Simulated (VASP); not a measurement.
The system is Al2O3.

```
CELL_PARAMETERS angstrom
3.20930 -3.20930 0.00000
3.20930 3.20930 0.00000
0.00000 0.00000 5.90023
ATOMIC_POSITIONS crystal
Al 0.00000 0.00000 0.75000
Al 0.00000 0.00000 0.25000
Al 0.50000 0.50000 0.00000
Al 0.50000 0.50000 0.50000
O 0.69500 0.30500 0.75000
O 0.69500 0.30500 0.25000
O 0.30500 0.69500 0.75000
O 0.30500 0.69500 0.25000
O 0.80500 0.80500 0.00000
O 0.19500 0.19500 0.00000
```

This cell differs from its parent crystal: atoms taken out.

| Property | Result |
| --- | --- |
| Program | VASP 6.6.1 |
| Task | relaxation of cell and atoms |
| Functional | PBE |
| Potentials or basis | VASP PAW PBE potentials, release 64 (Al, O) |
| Cutoff | 600 eV |
| k mesh | 4 × 4 × 4 |
| Occupations | gaussian, width 0.1 eV |
| Spin | no spin polarisation |

At the start: pressure -15.7 GPa; volume 12.15 Å³/atom.

Q: How do energy, volume and symmetry change on relaxing?

A: Over 16 steps the energy falls by 465.9 meV/atom and the volume is 11.15 Å³/atom (-8.2 %); space group Cmmm (No. 65, to 0.1 Å) before and after.

The path:
```
step  energy change (eV)  largest force (eV/Å)  pressure (GPa)  volume (Å³)
   1              0.0000                5.1015          -15.66       121.54
   2             -2.7311                3.0166           23.70       101.65
   3             -3.0941                2.0580           10.42       105.90
   4             -4.1177                2.8037            6.96       109.19
   5             -4.1842                1.9174            7.31       108.56
   6             -4.2739                2.2740           -6.07       116.30
   7             -4.4882                0.6530           -0.84       112.61
   8             -4.6172                0.1938           -2.50       113.40
   9             -4.6192                0.2401           -2.68       113.50
  10             -4.6498                0.2910            0.96       111.10
  11             -4.6506                0.2700            0.45       111.42
  12             -4.6574                0.1002            0.16       111.40
  13             -4.6575                0.1179            0.15       111.40
  14             -4.6585                0.1002           -0.06       111.54
  15             -4.6587                0.0472            0.00       111.50
  16             -4.6590                0.0276            0.01       111.52
```

Final structure:
```
Al O
1.0
     3.12072   -2.87975    0.00000
     3.12072    2.87975    0.00000
     0.00000    0.00000    6.20444
Al O
4 6
Direct
  0.00000 0.00000 0.79972
  0.00000 0.00000 0.20028
  0.50000 0.50000 0.00000
  0.50000 0.50000 0.50000
  0.71160 0.28840 0.71336
  0.71160 0.28840 0.28664
  0.28840 0.71160 0.71336
  0.28840 0.71160 0.28664
  0.79175 0.79175 0.00000
  0.20825 0.20825 0.00000
```

Caveat: the cell differs from its parent crystal (atoms taken out).

Run time: the PBE cell relaxation behind this (10 atoms in its input) took 16 min of wall time on one MPI rank of virtual AMD Turin. Launch command: `mpirun -np 1 vasp_std > vasp.out`. The host was shared, so the time is rough.
